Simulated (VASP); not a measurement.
# BiTe (F-43m) in VASP: a series of runs, part 2 of 2

VASP 6.6.1. The steps go on from the part before.

### 3 Single point, r2SCAN

This run uses another cell than the first one, of 35.68 Å³/atom.

Contents of POSCAR:

```
BiTe
1.0
    0.0000000000      3.2920779241      3.2920779241
    3.2920779241      0.0000000000      3.2920779241
    3.2920779241      3.2920779241      0.0000000000
Bi Te
1 1
Direct
    0.0000000000      0.0000000000      0.0000000000
    0.7500000000      0.7500000000      0.7500000000
```

Contents of INCAR.step1:

```
SYSTEM = BiTe
ALGO = Normal
EDIFF = 1E-4
ENCUT = 520
GGA = PE
ISMEAR = 0
LASPH = .TRUE.
LCHARG = .FALSE.
LREAL = .FALSE.
LWAVE = .TRUE.
NBANDS = 18
NELM = 60
PREC = Accurate
SIGMA = 0.1
```

Contents of INCAR.step2:

```
SYSTEM = BiTe
ALGO = Normal
EDIFF = 1E-6
ENCUT = 520
ISIF = 2
ISMEAR = 0
ISTART = 1
LASPH = .TRUE.
LCHARG = .TRUE.
LELF = .TRUE.
LMIXTAU = .TRUE.
LREAL = .FALSE.
LVHAR = .TRUE.
LWAVE = .FALSE.
METAGGA = R2SCAN
NBANDS = 18
NELM = 60
PREC = Accurate
SIGMA = 0.1
```

Contents of KPOINTS:

```
k-points
0
G
  6 6 6
  0 0 0
```

Potentials or basis: VASP PAW PBE potentials, release 64 (Bi_d, Te).

Run with:

```console
> cat potpaw_PBE.64/Bi_d/POTCAR potpaw_PBE.64/Te/POTCAR > POTCAR
> cp INCAR.step1 INCAR
> mpirun -np 1 vasp_std > vasp.out
> cp INCAR.step2 INCAR
> mpirun -np 1 vasp_std > vasp.out
```

OUTCAR:

```text
SYSTEM = BiTe
   EDIFF = 1E-6
   ENCUT = 520
   ISIF = 2
   ISMEAR = 0
   ISTART = 1
   LASPH = .TRUE.
   LREAL = .FALSE.
   METAGGA = R2SCAN
   NELM = 60
   PREC = Accurate

 ion  position               nearest neighbor table
   1  0.000  0.000  0.000-   2 2.85   2 2.85   2 2.85   2 2.85
   2  0.750  0.750  0.750-   1 2.85   1 2.85   1 2.85   1 2.85

  LATTYP: Found a face centered cubic cell.
 ALAT       =     6.5841558482

  Lattice vectors:

 A1 = (   0.0000000000,   3.2920779241,   3.2920779241)
 A2 = (   3.2920779241,   0.0000000000,   3.2920779241)
 A3 = (   3.2920779241,   3.2920779241,   0.0000000000)

Analysis of symmetry for initial positions (statically):
=====================================================================
 Subroutine PRICEL returns:
 Original cell was already a primitive cell.

 Routine SETGRP: Setting up the symmetry group for a
 face centered cubic supercell.

 Subroutine GETGRP returns: Found 24 space group operations
 (whereof 24 operations were pure point group operations)
 out of a pool of 48 trial point group operations.

The static configuration has the point symmetry T_d .

Analysis of symmetry for dynamics (positions and initial velocities):
=====================================================================
 Subroutine PRICEL returns:
 Original cell was already a primitive cell.

 Routine SETGRP: Setting up the symmetry group for a
 face centered cubic supercell.

 Subroutine GETGRP returns: Found 24 space group operations
 (whereof 24 operations were pure point group operations)
 out of a pool of 48 trial point group operations.

The dynamic configuration has the point symmetry T_d .

 Subroutine INISYM returns: Found 24 space group operations
 (whereof 24 operations are pure point group operations),
[... 100 lines left out ...]
   EMIN   =  10.00;   EMAX   =-10.00  energy-range for DOS
   EFERMI =   0.00;   METHOD = LEGACY
   ISMEAR =     0;   SIGMA  =   0.10  broadening in eV -4-tet -1-fermi 0-gaus
   EFERMI_NEDOS =   21; number of points for ismear=-14 and -15
   IALGO  =     38    algorithm
   IMIX   =      4    mixing-type and parameters
     AMIX     =   0.40;   BMIX     =  1.00
     AMIX_MAG =   1.60;   BMIX_MAG =  1.00
  volume/ion in A,a.u.               =      35.68       240.77
  Fermi-wavevector in a.u.,A,eV,Ry     =   1.088933  2.057785 16.133449  1.185775
  Thomas-Fermi vector in A             =   2.225125
   LORBIT       =      0    0 simple, 1 ext, 2 COOP (PROOUT), +10 PAW based schemes
   METAGGA = R2SCAN    functional components
   LHFCALC =     F    Hartree Fock is set to
   AEXX    =    0.0000 exact exchange contribution
   IVDW    =     0    specifies the selected vdW correction
   LEPSILON=     F    determine dielectric tensor
   LRPA    =     F    only Hartree local field effects (RPA)
 non-spin polarized calculation
 Gauss-broadening in eV      SIGMA  =   0.10
  energy-cutoff  :      520.00
  volume of cell :       71.36
 maximum number of plane-waves:      1948
 NGX is ok and might be reduce to    36

 number of electron      20.9999997 magnetization

 Free energy of the ion-electron system (eV)
  ---------------------------------------------------
  ext. energy  EPLUGINS =         0.00000000
  ---------------------------------------------------
  free energy    TOTEN  =       -82.66930009 eV

  energy without entropy =      -82.66500717  energy(sigma->0) =      -82.66715363

 E-fermi :   6.6106     XC(G=0):  -9.5051

 val. band max:        6.4312742716   @ k =   0.5000   0.3333   0.1667
 cond. band min:       6.6317835574   @ k =   0.1667   0.0000   0.0000
 fundamental gap:      0.2005092858
 Fermi energy:         6.6106183937

 k-point     1 :       0.0000    0.0000    0.0000
  band No.  band energies     occupation
      1     -17.8337      2.00000
      2     -17.8337      2.00000
      3     -17.8337      2.00000
      4     -17.7802      2.00000
      5     -17.7802      2.00000
      6      -8.9407      2.00000
[... 313 lines left out ...]
      5     -17.7776      2.00000
      6      -6.3367      2.00000
[... 10 lines left out ...]
     17      14.9854      0.00000
     18      17.4593      0.00000

------------------------ aborting loop because EDIFF is reached ----------------------------------------

  FORCE on cell =-STRESS in cart. coord.  units (eV):
  Direction    XX          YY          ZZ          XY          YZ          ZX
  --------------------------------------------------------------------------------------
  -------------------------------------------------------------------------------------
  Total        6.6032226      6.6032226      6.6032226      0.0000000      0.0000000     -0.0000000
  in kB      148.2607538    148.2607538    148.2607538      0.0000000      0.0000000     -0.0000000
  external PRESSURE =     148.2607538 kB  Pullay stress =       0.0000000 kB

 VOLUME and BASIS-vectors are now :
 -----------------------------------------------------------------------------
  energy-cutoff  :      520.00
  volume of cell :       71.36
      direct lattice vectors                 reciprocal lattice vectors
     0.000000000  3.292077924  3.292077924    -0.151879758  0.151879758  0.151879758
     3.292077924  0.000000000  3.292077924     0.151879758 -0.151879758  0.151879758
     3.292077924  3.292077924  0.000000000     0.151879758  0.151879758 -0.151879758

 POSITION                                       TOTAL-FORCE (eV/Angst)
 -----------------------------------------------------------------------------------
      0.00000      0.00000      0.00000        -0.000000     -0.000000     -0.000000
      4.93812      4.93812      4.93812         0.000000      0.000000      0.000000
 -----------------------------------------------------------------------------------
    total drift:                                0.000000      0.000000      0.000000

  FREE ENERGIE OF THE ION-ELECTRON SYSTEM (eV)
  ---------------------------------------------------
  free  energy   TOTEN  =       -82.6693000864 eV

  energy  without entropy=      -82.6650071707  energy(sigma->0) =      -82.66715363
```

OUTCAR.step1:

```text
SYSTEM = BiTe
   EDIFF = 1E-4
   ENCUT = 520
   GGA = PE
   ISMEAR = 0
   LASPH = .TRUE.
   LREAL = .FALSE.
[... 546 lines left out ...]
      0.00000      0.00000      0.00000        -0.000000     -0.000000     -0.000000
      4.93812      4.93812      4.93812         0.000000      0.000000      0.000000
 -----------------------------------------------------------------------------------
    total drift:                                0.000000      0.000000      0.000000

  FREE ENERGIE OF THE ION-ELECTRON SYSTEM (eV)
  ---------------------------------------------------
  free  energy   TOTEN  =        -5.8600721641 eV

  energy  without entropy=       -5.8558221543  energy(sigma->0) =       -5.85794716
```

OSZICAR.step1:

```text
N       E                     dE             d eps       ncg     rms          rms(c)
DAV:   1     0.164701794377E+03    0.16470E+03   -0.98875E+03   576   0.110E+03
DAV:   2     0.692601924013E+01   -0.15778E+03   -0.15357E+03   624   0.304E+02
DAV:   3    -0.555313611114E+01   -0.12479E+02   -0.12293E+02   704   0.905E+01
DAV:   4    -0.588899148333E+01   -0.33586E+00   -0.33562E+00   686   0.162E+01
DAV:   5    -0.590436975276E+01   -0.15378E-01   -0.15378E-01   812   0.323E+00    0.114E+01
DAV:   6    -0.586650389559E+01    0.37866E-01   -0.63227E-02   710   0.139E+00    0.706E+00
DAV:   7    -0.586133081880E+01    0.51731E-02   -0.54658E-02   620   0.976E-01    0.480E-01
DAV:   8    -0.585995835522E+01    0.13725E-02   -0.91856E-03   646   0.515E-01    0.303E-01
DAV:   9    -0.586007914193E+01   -0.12079E-03   -0.92785E-04   650   0.149E-01    0.911E-02
DAV:  10    -0.586007216412E+01    0.69778E-05   -0.35046E-05   326   0.388E-02
   1 F= -.58600722E+01 E0= -.58579472E+01  d E =-.425001E-02
```

Run time: 57 s. Hardware: 1 thread of AMD EPYC 9R45 (Zen 5), shared host; peak memory 0.18 GiB.

What came out:

```yaml
Free_energy: -82.6693 eV
Pressure: 14.8 GPa
Band_gap_on_the_k_mesh: zero (an odd number of electrons rules out a gap without spin polarisation)
```

Caveat: the cell stands under pressure; the PAW data sets were made with another functional, which shifts forces and pressure a little; spin-orbit coupling is left out, which moves the levels of the heavy elements; an odd number of electrons without spin polarisation forces a metal; a magnetic or distorted state may lie lower.

### 4 Relaxation of cell and atoms, r2SCAN

This run uses another cell than the first one, of 35.68 Å³/atom.

POSCAR is that of step 3.

Contents of INCAR.step1:

```
SYSTEM = BiTe
ALGO = Normal
EDIFF = 1E-4
ENCUT = 600
GGA = PE
ISMEAR = 0
LASPH = .True.
LCHARG = .False.
LREAL = .False.
LWAVE = .True.
NELM = 60
PREC = Accurate
SIGMA = 0.1
```

Contents of INCAR.step2:

```
SYSTEM = BiTe
ALGO = Normal
EDIFF = 1E-6
EDIFFG = -0.04
ENCUT = 600
IBRION = 2
ISIF = 3
ISMEAR = 0
ISTART = 1
LASPH = .True.
LCHARG = .False.
LMIXTAU = .True.
LREAL = .False.
LWAVE = .False.
METAGGA = R2SCAN
NELM = 60
NSW = 90
PREC = Accurate
SIGMA = 0.1
```

Contents of KPOINTS:

```
k-points
0
Gamma
  4 4 4
  0 0 0
```

Run with:

```console
> cat potpaw_PBE.64/Bi_d/POTCAR potpaw_PBE.64/Te/POTCAR > POTCAR
> cp INCAR.step1 INCAR
> mpirun -np 1 vasp_std > vasp.out
> cp INCAR.step2 INCAR
> mpirun -np 1 vasp_std > vasp.out
```

Run time: 2.4 min. Hardware: 1 thread of AMD EPYC 9R45 (Zen 5), shared host; peak memory 0.23 GiB.

The run converged. Its results:

| Property | Result |
| --- | --- |
| Free energy | -83.3778 eV |
| Relaxed volume | 46.78 Å³/atom |
| Relaxed cell | a = 5.096 Å, b = 5.096 Å, c = 5.096 Å, α = 60.00°, β = 60.00°, γ = 60.00° |
| Space group after relaxing (to 0.1 Å) | F-43m (No. 216) |
| Energy gained by relaxing | 412.9 meV/atom |
| Ionic steps | 3 |
| Pressure after relaxing | 0.0 GPa |
| Band gap on the k mesh | zero (an odd number of electrons rules out a gap without spin polarisation) |

The path:
```csv
step,energy change (eV),largest force (eV/Å),pressure (GPa),volume (Å³)
1,0.0000,0.0000,15.25,71.36
2,-0.5710,0.0000,-3.66,112.49
3,-0.8259,0.0000,0.04,93.57
```

Final structure:
```yaml
crystal:
  lattice:
    - [0.00000, 3.60326, 3.60326]
    - [3.60326, 0.00000, 3.60326]
    - [3.60326, 3.60326, 0.00000]
  atoms:
    - { symbol: Bi, position: [0.00000, 0.00000, 0.00000] }
    - { symbol: Te, position: [0.75000, 0.75000, 0.75000] }
```

Levels at points of the mesh, in eV from the Fermi level:
| k point | band 8 | band 9 | band 10 | band 11 | band 12 | band 13 |
| --- | --- | --- | --- | --- | --- | --- |
| (0.00, 0.00, 0.00) | -3.00 | -3.00 | -3.00 | -0.22 | -0.22 | -0.22 |
| (0.50, 0.00, 0.00) | -3.64 | -3.64 | -3.57 | 0.76 | 0.76 | 2.32 |
| (0.50, 0.50, 0.00) | -4.36 | -4.36 | -2.00 | -1.02 | 2.84 | 2.84 |

Caveat: the k points lie up to 0.38 Å⁻¹ apart in the final cell, too coarse for converged energies and pressures of a metal; the volume moved by over 15 % at a fixed basis, so the end points are rough; the PAW data sets were made with another functional, which shifts forces and pressure a little; spin-orbit coupling is left out, which moves the levels of the heavy elements; an odd number of electrons without spin polarisation forces a metal; a magnetic or distorted state may lie lower.

### 5 Single point, r2SCAN

Contents of POSCAR:

```
BiTe
1.0
    0.0000000000      3.5926262617      3.5926262617
    3.5926262617      0.0000000000      3.5926262617
    3.5926262617      3.5926262617      0.0000000000
Bi Te
1 1
Direct
    0.0000000000      0.0000000000      0.0000000000
    0.2500000000      0.2500000000      0.2500000000
```

Contents of INCAR.step1:

```
SYSTEM = BiTe
ALGO = Normal ; EDIFF = 1E-4
ENCUT = 520 ; GGA = PE
ISMEAR = 0 ; LASPH = .TRUE.
LCHARG = .FALSE. ; LREAL = .FALSE.
LWAVE = .TRUE. ; NBANDS = 18
NELM = 60 ; PREC = Accurate
SIGMA = 0.1
```

Contents of INCAR.step2:

```
SYSTEM = BiTe
ALGO = Normal ; EDIFF = 1E-7
ENCUT = 520 ; ISIF = 2
ISMEAR = 0 ; ISTART = 1
LASPH = .TRUE. ; LCHARG = .FALSE.
LMIXTAU = .TRUE. ; LREAL = .FALSE.
LWAVE = .FALSE. ; METAGGA = R2SCAN
NBANDS = 18 ; NELM = 60
PREC = Accurate ; SIGMA = 0.1
```

Contents of KPOINTS:

```
k-points
0
G
  14 14 14
  0 0 0
```

Run with:

```console
> cat potpaw_PBE.64/Bi_d/POTCAR potpaw_PBE.64/Te/POTCAR > POTCAR
> cp INCAR.step1 INCAR
> mpirun -np 1 vasp_std > vasp.out
> cp INCAR.step2 INCAR
> mpirun -np 1 vasp_std > vasp.out
```

Wall time 7.6 min (1 thread of AMD EPYC 9R45 (Zen 5), shared host); peak memory 0.34 GiB.

It converged, with:

- Free energy: -83.4399 eV
- Pressure: 0.0 GPa
- Band gap on the k mesh: zero (an odd number of electrons rules out a gap without spin polarisation)

Levels at points of the mesh, in eV from the Fermi level:
```csv
k point,band 8,band 9,band 10,band 11,band 12,band 13,band 14,band 15
"(0.00, 0.00, 0.00)",-3.06,-3.06,-3.06,-0.26,-0.26,-0.26,3.18,6.26
"(0.50, 0.00, 0.00)",-3.71,-3.71,-3.63,0.73,0.73,2.33,5.02,5.73
"(0.50, 0.50, 0.00)",-4.44,-4.44,-2.05,-1.06,2.85,2.85,4.90,5.76
```

Caveat: the PAW data sets were made with another functional, which shifts forces and pressure a little; spin-orbit coupling is left out, which moves the levels of the heavy elements; an odd number of electrons without spin polarisation forces a metal; a magnetic or distorted state may lie lower.

### 6 The runs side by side

| task | cell | k mesh | cutoff (eV) | gap on the mesh (eV) | pressure (GPa) |
| --- | --- | --- | --- | --- | --- |
| single point | a = 5.081 Å, angles 60.0°, 2 atoms | 4 × 4 × 4 | 520 | none | 0.3 |
| single point | a = 4.656 Å, angles 60.0°, 2 atoms | 6 × 6 × 6 | 520 | none | 14.8 |
| relaxation of cell and atoms | relaxed from a = 4.656 Å, angles 60.0°, 2 atoms | 4 × 4 × 4 | 600 | none | 0.0 |
| single point | a = 5.081 Å, angles 60.0°, 2 atoms | 14 × 14 × 14 | 520 | none | 0.0 |

Alike in all rows: level r2SCAN; potentials or basis VASP PAW PBE potentials, release 64 (Bi_d, Te); no spin polarisation; smearing gaussian 0.1 eV.

Caveats: some runs use coarse meshes; the PAW data sets were made with another functional, which shifts forces and pressure a little; spin-orbit coupling is left out, which moves the levels of the heavy elements; an odd number of electrons without spin polarisation forces a metal; a magnetic or distorted state may lie lower; the cell stands under pressure (at least some runs); the volume moved by over 15 % at a fixed basis, so the end points are rough (at least some runs).

Total energies depend on the potentials used, so only differences within one code and one set of settings carry meaning.

The gap in the log of VASP goes by the Fermi energy; the results here count the filled bands.